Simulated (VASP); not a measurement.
Input of a VASP 6.6.1 run:

File POSCAR:

```
C
1.0
    0.0000000000      1.7548386770      1.7548386770
    1.7548386770      0.0000000000      1.7548386770
    1.7548386770      1.7548386770      0.0000000000
C
2
Direct
    0.0000000000      0.0000000000      0.0000000000
    0.2500000000      0.2500000000      0.2500000000
```

The input INCAR.step1:

```
PREC = Accurate
ENCUT = 1000
EDIFF = 1E-5
ISMEAR = 0
SIGMA = 0.02
LREAL = False
LASPH = True
NELM = 120
ALGO = Normal
ISIF = 2
LWAVE = True
LCHARG = False
GGA = PE
NBANDS = 11
GGA_COMPAT = False
```

File INCAR.step2:

```
PREC = Accurate
ENCUT = 1000
EDIFF = 1E-6
ISMEAR = 0
SIGMA = 0.02
LREAL = False
LASPH = True
NELM = 120
ALGO = Normal
ISIF = 2
LWAVE = False
LCHARG = False
GGA = PE
LHFCALC = True
HFSCREEN = 0.2079
PRECFOCK = Normal
ISTART = 1
NBANDS = 11
GGA_COMPAT = False
```

File KPOINTS:

```
Automatic mesh
0
Gamma
  8 8 8
```

Potentials or basis: VASP PAW PBE potentials, release 64 (C_h).

Launch:

```sh
$ cat potpaw_PBE.64/C_h/POTCAR > POTCAR
$ cp INCAR.step1 INCAR
$ mpirun -np 1 vasp_std > vasp.out
$ cp INCAR.step2 INCAR
$ mpirun -np 1 vasp_std > vasp.out
```

Q: What does it give for the pressure?

A: 15.2 GPa.

Q: Estimate the band gap on the k mesh.

A: 5.40 eV (least direct gap 7.13 eV).

Caveat: the cell stands under pressure; the PAW data sets were made with another functional, which shifts forces and pressure a little. A k mesh can miss the band edges.

The HSE06 single point behind this (2 atoms in its input) needed 13 min on one MPI rank of Intel Xeon Platinum 8488C (Sapphire Rapids). The host was shared, so the time is rough.
